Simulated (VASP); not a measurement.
Write the native input for VASP 6.6.1 that does the following.

```
Task                   : single point
Functional             : PBEsol
Dispersion             : D4
Potentials or basis    : VASP PAW PBE potentials, release 64 (S, W_sv, As)
Cutoff                 : 400 eV
k mesh                 : 6 × 6 × 1
Occupations            : gaussian, width 0.04 eV
Spin                   : no spin polarisation
Dipole correction      : yes
Further INCAR settings : ALGO = Normal; EDIFF = 1e-06; NBANDS = 82; NELMDL = -8
```

The structure of As3W2S4 (an interface model) lies in POSCAR:

```
As3W2S4
1.0
    6.1840499726      0.0000000000      0.0000000000
   -3.0920249863      5.3555444136      0.0000000000
    0.0000000000      0.0000000000     22.7400000000
S W As
8 4 6
Direct
    0.3333330000      0.1666670000      0.3292452277
    0.3326595094      0.6657754387      0.3292160880
    0.8328615251      0.1667086065      0.3292363922
    0.8333906480      0.6672068638      0.3291759928
    0.3339190841      0.1667038845      0.4688571569
    0.3322003229      0.6648564418      0.4686559583
    0.8325350409      0.1666077359      0.4688609890
    0.8340014331      0.6683856899      0.4681525296
    0.1659934805      0.3323753034      0.3989807342
    0.1670757563      0.8334921532      0.3988895845
    0.6668077506      0.3338231623      0.3989538287
    0.6659467683      0.8334499689      0.3988918335
    0.7777780000      0.5555560000      0.6103875331
    0.4474080254      0.9005841990      0.6084216776
    0.1198022004      0.2314923307      0.6079722357
    0.4437321494      0.2259570485      0.6713722605
    0.1186030790      0.5628146110      0.6693009069
    0.7824493281      0.8986700791      0.6681203636
```

One way to write it, as run:

INCAR

```
PREC = Accurate
ENCUT = 400
EDIFF = 1E-6
ISMEAR = 0
SIGMA = 0.04
LREAL = False
LASPH = True
NELM = 120
ALGO = Normal
ISIF = 2
LWAVE = False
LCHARG = False
LDIPOL = True
IDIPOL = 3
DIPOL = 0.5 0.5 0.479
GGA = PS
IVDW = 13
NBANDS = 82
GGA_COMPAT = False
NELMDL = -8
```

KPOINTS

```
regular mesh
0
Gamma
  6 6 1
```

Potentials or basis: VASP PAW PBE potentials, release 64 (S, W_sv, As).

Launch:

```sh
$ cat potpaw_PBE.64/S/POTCAR potpaw_PBE.64/W_sv/POTCAR potpaw_PBE.64/As/POTCAR > POTCAR
$ mpirun -np 1 vasp_std > vasp.out
```

Results of the run:

```
Largest force              : 0.114 eV/Å
Band gap on the k mesh     : 1.20 eV (least direct gap 1.54 eV)
Dispersion energy per atom : -0.200 eV
```

Caveat: the PAW data sets were made with another functional, which shifts forces and pressure a little; spin-orbit coupling is left out, which moves the levels of the heavy elements.

Run time: 64 min on 1 thread of Intel Xeon 8259CL (shared host), peak memory 0.92 GiB.
